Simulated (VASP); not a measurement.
## SiC: single point with r2SCAN+rVV10

SiC:

```
Si C
1.0
     0.00000    2.19767    2.19767
     2.19767    0.00000    2.19767
     2.19767    2.19767    0.00000
Si C
1 1
Direct
  0.00000 0.00000 0.00000
  0.25000 0.25000 0.25000
```

```json
{
 "Program": "VASP 6.6.1",
 "Task": "single point",
 "Functional": "r2SCAN",
 "Dispersion": "rVV10",
 "Potentials or basis": "VASP PAW PBE potentials, release 64 (Si, C)",
 "Cutoff": "660 eV",
 "k mesh": "10 × 10 × 10",
 "Occupations": "gaussian, width 0.02 eV",
 "Spin": "no spin polarisation"
}
```

* Pressure: -6.7 GPa
* Band gap on the k mesh: 1.71 eV (least direct gap 5.00 eV)

Levels at points of the mesh, in eV from the valence-band top:
```
           k point  band 1  band 2  band 3  band 4  band 5  band 6  band 7  band 8  band 9
(0.00, 0.00, 0.00)  -15.99    0.00    0.00    0.00    6.49    7.65    7.65    7.65   15.05
(0.50, 0.00, 0.00)  -12.45   -8.70   -1.10   -1.10    5.73    7.62    7.62   10.76   17.03
(0.50, 0.50, 0.00)  -11.01   -7.98   -3.29   -3.29    1.71    4.69   14.80   14.80   15.60
```

Run time: 2.2 min on 1 thread of Intel Xeon 8481C (shared host), peak memory 0.26 GiB.

Caveat: the cell stands under tension; the PAW data sets were made with another functional, which shifts forces and pressure a little. A k mesh can miss the band edges.
